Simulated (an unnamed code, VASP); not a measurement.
# SnO2: VASP beside the unnamed code

POSCAR

```
SnO2
1.0
    1.6170930752      0.9336291223      4.8005925840
   -1.6170930752      0.9336291223      4.8005925840
    0.0000000000     -1.8672582446      4.8005925840
Sn O
1 2
Direct
    0.5000000000      0.5000000000      0.5000000000
    0.7628300000      0.7628300000      0.7628300000
    0.2371700000      0.2371700000      0.2371700000
```

File INCAR.step1:

```
PREC = Accurate
ENCUT = 640
EDIFF = 1E-5
ISMEAR = -1
SIGMA = 0.05
LREAL = F
LASPH = T
NELM = 120
ALGO = Normal
ISIF = 2
LWAVE = T
NBANDS = 20
GGA = PE
GGA_COMPAT = F
KPAR = 8
```

Contents of INCAR.step2:

```
PREC = Accurate
ENCUT = 640
EDIFF = 1E-6
ISMEAR = -1
SIGMA = 0.05
LREAL = F
LASPH = T
NELM = 120
ALGO = Normal
ISIF = 2
LWAVE = F
LCHARG = T
GGA = PE
LHFCALC = T
AEXX = 0.25
PRECFOCK = Normal
LVHAR = T
NBANDS = 20
ISTART = 1
GGA_COMPAT = F
KPAR = 8
```

File KPOINTS:

```
Automatic mesh
0
Gamma
  5 5 5
```

The input input:

```
crystal:
  lattice:
    - [1.6170930752, 0.9336291223, 4.800592584]
    - [-1.6170930752, 0.9336291223, 4.800592584]
    - [0.0, -1.8672582446, 4.800592584]
  atoms:
    - { symbol: Sn, position: [0.5, 0.5, 0.5] }
    - { symbol: O, position: [0.76283, 0.76283, 0.76283] }
    - { symbol: O, position: [0.23717, 0.23717, 0.23717] }
hamiltonian:
  xc: pbe0
  pseudopotentials: { kind: paw }
kpoints:
  mp_grid: { grid: [5, 5, 5] }
  band_path:
    path:
      - [[0.0, 0.0, 0.0], [0.5, 0.0, 0.0], [0.5, 0.1918821804, -0.1918821804]]
      - [[0.8081178196, 0.5, 0.1918821804], [0.5, 0.5, 0.5], [0.0, 0.0, 0.0], [0.3459410902, 0.0, -0.3459410902]]
      - [[0.6540589098, 0.3459410902, 0.0], [0.5, 0.5, 0.0], [0.6540589098, 0.6540589098, 0.1918821804], [0.5, 0.5, 0.5]]
      - [[0.5, 0.0, 0.0], [0.8081178196, 0.3459410902, 0.3459410902]]
    npoints: 4
scf:
  occupations: { method: fermi_dirac, width: 0.05 }
  n_extra_bands: 7
output:
  forces: true
  stress: true
  eigenvalues: true
  fatbands: false
  write_density: true
  write_potential: true
  elf: true
  volumetric_format: npy
```

Alike in both runs: functional PBE0; k mesh 5 × 5 × 5; occupations fermi-dirac, width 0.05 eV; no spin polarisation.

```csv
,VASP,unnamed code
version,VASP 6.6.1,unnamed code
potentials or method,"VASP PAW PBE potentials, release 64 (Sn_d, O)",unnamed-code PAW
plane-wave cutoff (eV),640,420
valence electrons in the cell,26,26
task,single point,band structure
```

```csv
,VASP,unnamed code,unnamed code less VASP
gap on the k mesh at the Fermi level (eV),4.16,4.17,+0.008
least direct gap on the mesh (eV),4.27,4.28,+0.010
pressure (GPa),-8.4,-8.8,-0.37
"traceless stress, the component that is largest in VASP (GPa)",1.51,1.92,+0.413
rms of the force components (eV/Å),0.399,0.422,+0.0234
```

Atom by atom the forces differ by 0.023 eV/Å (rms over components). The functional is the same, so the differences come from potentials, cutoffs and numerics.

The k mesh is coarse, so the values compare programs but aren't converged.

Time and hardware:

|  | VASP | unnamed code |
| --- | --- | --- |
| wall time | not given | 37 s |
| run on | 8 cores (one MPI rank each) | 2 threads |
| processor | Intel Xeon Platinum 8259CL (Skylake/Cascade Lake) | AMD EPYC 7R13 (Zen 3) |
| GPUs | none | 1 NVIDIA H100 GPU |
| launch command | `mpirun -np 8 vasp_std > vasp.out` | not recorded |

Each time is that of a single run on a shared host, so it is rough. A time includes anything else that the run computed. The unnamed code was a development build. These times show the scale of the cost.
